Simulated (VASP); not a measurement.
Crystal: MnS.

```
Mn S
1.0
     0.00000    5.20900    5.20900
     2.60450    0.00000    2.60450
     2.60450    2.60450    0.00000
Mn S
2 2
Direct
  0.00000 0.00000 0.00000
  0.50000 0.00000 0.00000
  0.25000 0.50000 0.50000
  0.75000 0.50000 0.50000
```

Base run:

```yaml
Program: VASP 6.6.1
Functional: PBE
Potentials_or_basis: VASP PAW PBE potentials, release 64 (Mn_pv, S)
Cutoff: 520 eV
k_mesh: 4 × 8 × 8
Occupations: fermi-dirac, width 0.05 eV
Spin: no spin polarisation
```

Its results: band gap on the k mesh zero (bands 19 and 20 overlap by 0.44 eV); pressure -23.4 GPa.

Question: The run is repeated on the same cell with these changes: functional from PBE to r2SCAN. What comes out?

Answer: Band gap on the k mesh zero (bands 19 and 20 overlap by 0.39 eV); pressure -21.6 GPa.

Caveats: the cell stands under tension; the run has no spin polarisation; semilocal functionals often make such compounds metallic where correlation or magnetic order opens a gap, which also shifts bond lengths; the PAW data sets were made with another functional, which shifts forces and pressure a little (at least some runs).

Wall time of the runs with 4 atoms in the input: PBE single point, 29 s; r2SCAN single point, 2.3 min. They ran on one MPI rank of Intel Xeon 6975P-C (Granite Rapids). Launch command: `mpirun -np 1 vasp_std > vasp.out`. The times give a sense of scale, and aren't a controlled comparison. The hosts were shared with other jobs.
